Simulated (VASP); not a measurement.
# ZrTiSe3 (P1) in VASP: single point with r2SCAN

Aim: the single point of ZrTiSe3 with r2SCAN.

Program: VASP 6.6.1. These are calculated values, not measurements. Logs are shortened: lines on timing, memory, paths and dates and some standing lists are left out, and cuts for length are marked.

## Step 1: The cell of the first run

The typed cell holds 5 atoms: a = 6.417 Å, b = 3.731 Å, c = 6.057 Å, α = 90.39°, β = 89.92°, γ = 88.56°.

## Step 2: Single point, r2SCAN

POSCAR reads:

```
ZrTiSe3
1.0
    6.4161300000      0.0791850000      0.0045930000
    0.0476280000      3.7306130000     -0.0125810000
    0.0046680000     -0.0212590000      6.0570860000
Se Ti Zr
3 1 1
Direct
    0.2607780000      0.9831990000      0.3229860000
    0.2501080000      0.4869110000      0.8387260000
    0.7575170000      0.4385420000      0.1916810000
    0.9622070000      0.9857890000      0.0363310000
    0.9975080000      0.4590760000      0.4757340000
```

INCAR.step1 reads:

```
SYSTEM = ZrTiSe3
PREC = Accurate ; ENCUT = 440
ISMEAR = -1 ; SIGMA = 0.0218
LREAL = .FALSE. ; LASPH = .TRUE.
NELM = 120 ; NBANDS = 29
GGA = PE ; ALGO = Normal
EDIFF = 1E-5 ; LWAVE = .TRUE.
LCHARG = .FALSE. ; GGA_COMPAT = .FALSE.
```

INCAR.step2 reads:

```
SYSTEM = ZrTiSe3
PREC = Accurate ; ENCUT = 440
EDIFF = 1E-6 ; ISMEAR = -1
SIGMA = 0.0218 ; LREAL = .FALSE.
LASPH = .TRUE. ; NELM = 120
ALGO = Normal ; ISIF = 2
LWAVE = .FALSE. ; LCHARG = .TRUE.
METAGGA = R2SCAN ; LMIXTAU = .TRUE.
LELF = .TRUE. ; LVHAR = .TRUE.
NBANDS = 29 ; ISTART = 1
GGA_COMPAT = .FALSE.
```

KPOINTS reads:

```
Automatic mesh
0
Gamma
  3 5 3
  0.5 0.5 0
```

Potentials or basis: VASP PAW PBE potentials, release 64 (Se, Ti_sv, Zr_sv).

Command:

```sh
> cat potpaw_PBE.64/Se/POTCAR potpaw_PBE.64/Ti_sv/POTCAR potpaw_PBE.64/Zr_sv/POTCAR > POTCAR
> cp INCAR.step1 INCAR
> mpirun -np 1 vasp_std > vasp.out
> cp INCAR.step2 INCAR
> mpirun -np 1 vasp_std > vasp.out
```

OUTCAR:

```text
SYSTEM = ZrTiSe3
   PREC = Accurate
   ENCUT = 440
   EDIFF = 1E-6
   ISMEAR = -1
   LREAL = .FALSE.
   LASPH = .TRUE.
   NELM = 120
   ISIF = 2
   METAGGA = R2SCAN
   ISTART = 1

 ion  position               nearest neighbor table
   1  0.261  0.983  0.323-   5 2.59   4 2.59   5 2.78
   2  0.250  0.487  0.839-   5 2.74   4 2.85
   3  0.758  0.439  0.192-   4 2.31   5 2.31   4 2.63
   4  0.962  0.986  0.036-   3 2.31   1 2.59   3 2.63   2 2.85   5 3.20   5 3.32
   5  0.998  0.459  0.476-   3 2.31   1 2.59   2 2.74   1 2.78   4 3.20   4 3.32

  LATTYP: Found a triclinic cell.
 ALAT       =     9.6325048293
 B/A-ratio  =     0.6661424387
 C/A-ratio  =     0.6288213931
 COS(alpha) =     0.0014430841
 COS(beta)  =     0.6271211071
 COS(gamma) =     0.6767725223

  Lattice vectors:

 A1 = (  -6.4684260000,  -3.7885390000,  -6.0490980000)
 A2 = (  -6.4161300000,  -0.0791850000,  -0.0045930000)
 A3 = (  -0.0046680000,   0.0212590000,  -6.0570860000)

Analysis of symmetry for initial positions (statically):
=====================================================================
 Subroutine PRICEL returns:
 Original cell was already a primitive cell.

 Routine SETGRP: Setting up the symmetry group for a
 triclinic supercell.

 Subroutine GETGRP returns: Found  1 space group operations
 (whereof  1 operations were pure point group operations)
 out of a pool of  2 trial point group operations.

The static configuration has the point symmetry C_1 .

Analysis of symmetry for dynamics (positions and initial velocities):
=====================================================================
 Subroutine PRICEL returns:
 Original cell was already a primitive cell.

 Routine SETGRP: Setting up the symmetry group for a
 triclinic supercell.

 Subroutine GETGRP returns: Found  1 space group operations
 (whereof  1 operations were pure point group operations)
 out of a pool of  2 trial point group operations.

The dynamic configuration has the point symmetry C_1 .

 Subroutine INISYM returns: Found  1 space group operations
 (whereof  1 operations are pure point group operations),
 and found     1 'primitive' translations

----------------------------------------------------------------------------------------

                                     Primitive cell

  volume of cell :     144.9584

  direct lattice vectors                    reciprocal lattice vectors
     6.416130000  0.079185000  0.004593000     0.155881849 -0.001990541 -0.000127119
     0.047628000  3.730613000 -0.012581000    -0.003309419  0.268097895  0.000943513
     0.004668000 -0.021259000  6.057086000    -0.000125077  0.000558368  0.165097945

  length of vectors
     6.416620258  3.730938228  6.057125106     0.155894609  0.268119980  0.165098937

  position of ions in fractional coordinates (direct lattice)
     0.260778000  0.983199000  0.322986000
     0.250108000  0.486911000  0.838726000
     0.757517000  0.438542000  0.191681000
     0.962207000  0.985789000  0.036331000
     0.997508000  0.459076000  0.475734000

  ion indices of the primitive-cell ions
   primitive index   ion index
                 1           1
                 2           2
                 3           3
                 4           4
                 5           5

----------------------------------------------------------------------------------------

 KPOINTS: Automatic mesh

Automatic generation of k-mesh.
 Grid dimensions read from file:
 generate k-points for:    3    5    3

 Generating k-lattice:

  Cartesian coordinates                     Fractional coordinates (reciprocal lattice)
     0.051960616 -0.000663514 -0.000042373     0.333333333 -0.000000000  0.000000000
    -0.000661884  0.053619579  0.000188703    -0.000000000  0.200000000  0.000000000
    -0.000041692  0.000186123  0.055032648    -0.000000000  0.000000000  0.333333333

  Length of vectors
     0.051964870  0.053623996  0.055032979

  Shift w.r.t. Gamma in fractional coordinates (k-lattice)
     0.500000000  0.500000000  0.000000000

 Subroutine IBZKPT returns following result:
 ===========================================

 Found     23 irreducible k-points:

 Following reciprocal coordinates:
            Coordinates               Weight
  0.166667  0.100000  0.000000      2.000000
  0.500000  0.100000 -0.000000      2.000000
 -0.166667  0.100000 -0.000000      2.000000
  0.166667  0.300000 -0.000000      2.000000
  0.500000  0.300000 -0.000000      2.000000
 -0.166667  0.300000  0.000000      2.000000
[... 15 lines left out ...]
  0.500000 -0.100000  0.333333      2.000000
 -0.166667 -0.100000  0.333333      2.000000
   k-points           NKPTS =     23   k-points in BZ     NKDIM =     23   number of bands    NBANDS=     29
   number of dos      NEDOS =    301   number of ions     NIONS =      5
   total plane-waves  NPLWV =  56448
   dimension x,y,z NGX =    48 NGY =   28 NGZ =   42
   dimension x,y,z NGXF=    96 NGYF=   56 NGZF=   84
   ions per type =               3   1   1
   NGX,Y,Z   is equivalent  to a cutoff of  12.44, 12.48, 11.53 a.u.
   NGXF,Y,Z  is equivalent  to a cutoff of  24.87, 24.95, 23.05 a.u.
 SYSTEM =  ZrTiSe3
   PREC   = accura    normal or accurate (medium, high low for compatibility)
   ISTART =      1    job   : 0-new  1-cont  2-samecut
   ICHARG =      0    charge: 1-file 2-atom 10-const
   ISPIN  =      1    spin polarized calculation?
   LNONCOLLINEAR =      F non collinear calculations
   LSORBIT =      F    spin-orbit coupling
   LASPH  =      T    aspherical Exc in radial PAW
   ENCUT  =  440.0 eV  32.34 Ry    5.69 a.u.  10.97  6.38 10.36*2*pi/ulx,y,z
   NELM   =    120;   NELMIN=  2; NELMDL=  0     # of ELM steps
   EDIFF  = 0.1E-05   stopping-criterion for ELM
   LREAL  =      F    real-space projection
   EDIFFG = 0.1E-04   stopping-criterion for IOM
   NSW    =      0    number of steps for IOM
   IBRION =     -1    ionic relax: 0-MD 1-quasi-New 2-CG
   NFREE  =      0    steps in history (QN), initial steepest desc. (CG)
   ISIF   =      2    stress and relaxation
   ISYM   =      2    0-nonsym 1-usesym 2-fastsym
   POTIM  = 0.5000    time-step for ionic-motion
   TEBEG  =    0.0;   TEEND  =   0.0 temperature during run
   PSTRESS=    0.0 pullay stress
   NELECT =      42.0000    total number of electrons
   NUPDOWN=      -1.0000    fix difference up-down
   EMIN   =  10.00;   EMAX   =-10.00  energy-range for DOS
   EFERMI =   0.00;   METHOD = LEGACY
   ISMEAR =    -1;   SIGMA  =   0.02  broadening in eV -4-tet -1-fermi 0-gaus
   EFERMI_NEDOS =   21; number of points for ismear=-14 and -15
   IALGO  =     38    algorithm
   IMIX   =      4    mixing-type and parameters
     AMIX     =   0.40;   BMIX     =  1.00
     AMIX_MAG =   1.60;   BMIX_MAG =  1.00
  volume/ion in A,a.u.               =      28.99       195.65
  Fermi-wavevector in a.u.,A,eV,Ry     =   1.083287  2.047115 15.966581  1.173511
  Thomas-Fermi vector in A             =   2.219349
   LORBIT       =      0    0 simple, 1 ext, 2 COOP (PROOUT), +10 PAW based schemes
   METAGGA = R2SCAN    functional components
   LHFCALC =     F    Hartree Fock is set to
   AEXX    =    0.0000 exact exchange contribution
   IVDW    =     0    specifies the selected vdW correction
   LEPSILON=     F    determine dielectric tensor
   LRPA    =     F    only Hartree local field effects (RPA)
 non-spin polarized calculation
  energy-cutoff  :      440.00
  volume of cell :      144.96
 maximum number of plane-waves:      3060
 NGX is ok and might be reduce to    48
   NGX = 21   NGY = 13   NGZ = 21

 number of electron      42.0000002 magnetization

 Free energy of the ion-electron system (eV)
  ---------------------------------------------------
  ext. energy  EPLUGINS =         0.00000000
  ---------------------------------------------------
  free energy    TOTEN  =       -82.06725482 eV

  energy without entropy =      -82.06098465  energy(sigma->0) =      -82.06411974

 E-fermi :   3.5321     XC(G=0):  -9.1384

 val. band max:        3.5261309730   @ k =   0.5000   0.1000   0.3333
 cond. band min:       3.5437467666   @ k =  -0.1667   0.1000  -0.0000
 fundamental gap:      0.0176157936
 Fermi energy:         3.5321131654

 k-point     1 :       0.1667    0.1000    0.0000
  band No.  band energies     occupation
      1     -56.5783      2.00000
      2     -47.8455      2.00000
      3     -31.9604      2.00000
      4     -31.8038      2.00000
      5     -31.6436      2.00000
      6     -25.3337      2.00000
[... 21 lines left out ...]
     28       6.2111      0.00000
     29       6.5240      0.00000

 k-point     2 :       0.5000    0.1000   -0.0000
  band No.  band energies     occupation
      1     -56.5782      2.00000
      2     -47.8455      2.00000
      3     -31.9604      2.00000
      4     -31.8038      2.00000
      5     -31.6436      2.00000
      6     -25.3337      2.00000
[... 21 lines left out ...]
     28       6.1756      0.00000
     29       6.6163      0.00000

 k-point     3 :      -0.1667    0.1000   -0.0000
  band No.  band energies     occupation
      1     -56.5782      2.00000
      2     -47.8455      2.00000
      3     -31.9604      2.00000
      4     -31.8038      2.00000
      5     -31.6436      2.00000
      6     -25.3337      2.00000
[... 21 lines left out ...]
     28       6.1776      0.00000
     29       6.5887      0.00000

 k-point     4 :       0.1667    0.3000   -0.0000
  band No.  band energies     occupation
      1     -56.5771      2.00000
      2     -47.8413      2.00000
      3     -31.9824      2.00000
      4     -31.8002      2.00000
      5     -31.6413      2.00000
      6     -25.3282      2.00000
[... 565 lines left out ...]
     28       6.1823      0.00000
     29       6.3051      0.00000

 k-point    22 :       0.5000   -0.1000    0.3333
  band No.  band energies     occupation
      1     -56.5783      2.00000
      2     -47.8455      2.00000
      3     -31.9604      2.00000
      4     -31.8037      2.00000
      5     -31.6433      2.00000
      6     -25.3351      2.00000
[... 21 lines left out ...]
     28       6.0997      0.00000
     29       6.3653      0.00000

 k-point    23 :      -0.1667   -0.1000    0.3333
  band No.  band energies     occupation
      1     -56.5783      2.00000
      2     -47.8455      2.00000
      3     -31.9604      2.00000
      4     -31.8037      2.00000
      5     -31.6433      2.00000
      6     -25.3351      2.00000
[... 21 lines left out ...]
     28       6.1424      0.00000
     29       6.3945      0.00000

------------------------ aborting loop because EDIFF is reached ----------------------------------------

  FORCE on cell =-STRESS in cart. coord.  units (eV):
  Direction    XX          YY          ZZ          XY          YZ          ZX
  --------------------------------------------------------------------------------------
  -------------------------------------------------------------------------------------
  Total        0.7347765     -1.6784371      4.6059155     -2.4993105      2.2474612      4.8917539
  in kB        8.1212442    -18.5512166     50.9076793    -27.6240618     24.8404541     54.0669575
  external PRESSURE =      13.4925689 kB  Pullay stress =       0.0000000 kB

 VOLUME and BASIS-vectors are now :
 -----------------------------------------------------------------------------
  energy-cutoff  :      440.00
  volume of cell :      144.96
      direct lattice vectors                 reciprocal lattice vectors
     6.416130000  0.079185000  0.004593000     0.155881849 -0.001990541 -0.000127119
     0.047628000  3.730613000 -0.012581000    -0.003309419  0.268097895  0.000943513
     0.004668000 -0.021259000  6.057086000    -0.000125077  0.000558368  0.165097945

 POSITION                                       TOTAL-FORCE (eV/Angst)
 -----------------------------------------------------------------------------------
      1.72152      3.68172      1.94518        -0.910157     -0.353217      0.162712
      1.63183      1.81845      5.07526        -1.979237     -0.094363      0.130967
      4.88211      1.69194      1.15899        -4.116359      1.350616     -2.549659
      6.22077      3.75302      0.21208         2.754546     -1.454709     -1.855913
      6.42423      1.78151      2.88037         4.251207      0.551674      4.111893
 -----------------------------------------------------------------------------------
    total drift:                                0.000955     -0.001300     -0.000364

  FREE ENERGIE OF THE ION-ELECTRON SYSTEM (eV)
  ---------------------------------------------------
  free  energy   TOTEN  =       -82.0672548193 eV

  energy  without entropy=      -82.0609846541  energy(sigma->0) =      -82.06411974
```

Run time: 5.1 min. Hardware: 1 thread of Intel Xeon 8481C, shared host; peak memory 0.28 GiB.

Results:

```yaml
Free_energy: -82.0673 eV
Pressure: 1.3 GPa
Largest_force: 5.940 eV/Å
Band_gap_on_the_k_mesh: zero (bands 21 and 22 overlap by 0.08 eV)
```

Forces in eV/Å, atoms in the order of the input:
```
Se  -0.910 -0.353  0.163
Se  -1.979 -0.094  0.131
Se  -4.116  1.351 -2.550
Ti   2.755 -1.455 -1.856
Zr   4.251  0.552  4.112
```

Levels at points of the mesh, in eV from the Fermi level:
```tsv
k point	band 18	band 19	band 20	band 21	band 22	band 23	band 24	band 25
(0.50, 0.50, 0.00)	-2.91	-2.61	-2.25	-0.26	0.11	0.52	1.17	1.86
```

Caveat: the stress differs along the axes, from -2 to 5 GPa; the PAW data sets were made with another functional, which shifts forces and pressure a little.
